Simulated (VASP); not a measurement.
A run of VASP 6.6.1 is set up as follows.

INCAR

```
PREC = Accurate
ENCUT = 400
EDIFF = 1E-6
ISMEAR = 1
SIGMA = 0.1
LREAL = F
LASPH = T
NELM = 120
ALGO = Normal
ISIF = 2
LWAVE = F
LCHARG = T
LDIPOL = T
IDIPOL = 3
DIPOL = 0.5 0.5 0.511
GGA = PS
IVDW = 12
LELF = T
LVHAR = T
LVACPOTAV = T
NBANDS = 38
GGA_COMPAT = F
NELMDL = -8
```

KPOINTS

```
Automatic mesh
0
Gamma
  12 12 1
```

Contents of POSCAR:

```
Sc3WS2
1.0
    1.6085196211      2.7860377087      0.0000000000
   -3.2170392422      0.0000000000      0.0000000000
    0.0000000000      0.0000000000     25.0475625863
Sc S W
3 2 1
Direct
    0.3333333333      0.6666666667      0.2794683106
    0.6666666667      0.3333333333      0.3776533419
    0.3333333333      0.6666666667      0.4775198288
    0.3333333333      0.6666666667      0.5814334291
    0.3333333333      0.6666666667      0.7053981143
    1.0000000000      0.0000000000      0.6442110519
```

Potentials or basis: VASP PAW PBE potentials, release 64 (Sc_sv, S, W_sv).

Command:

```bash
$ cat potpaw_PBE.64/Sc_sv/POTCAR potpaw_PBE.64/S/POTCAR potpaw_PBE.64/W_sv/POTCAR > POTCAR
$ mpirun -np 1 vasp_std > vasp.out
```

(1) What does it give for the dispersion energy per atom?

(2) Estimate the largest force.

## Answers

(1) -0.335 eV.

(2) 0.029 eV/Å.

Caveat: the PAW data sets were made with another functional, which shifts forces and pressure a little.

Run time: the PBEsol+D3(BJ) single point behind this (6 atoms in its input) took 14 min of wall time on one MPI rank of Intel Xeon (Emerald Rapids). The host was shared with other jobs, which can slow a run.
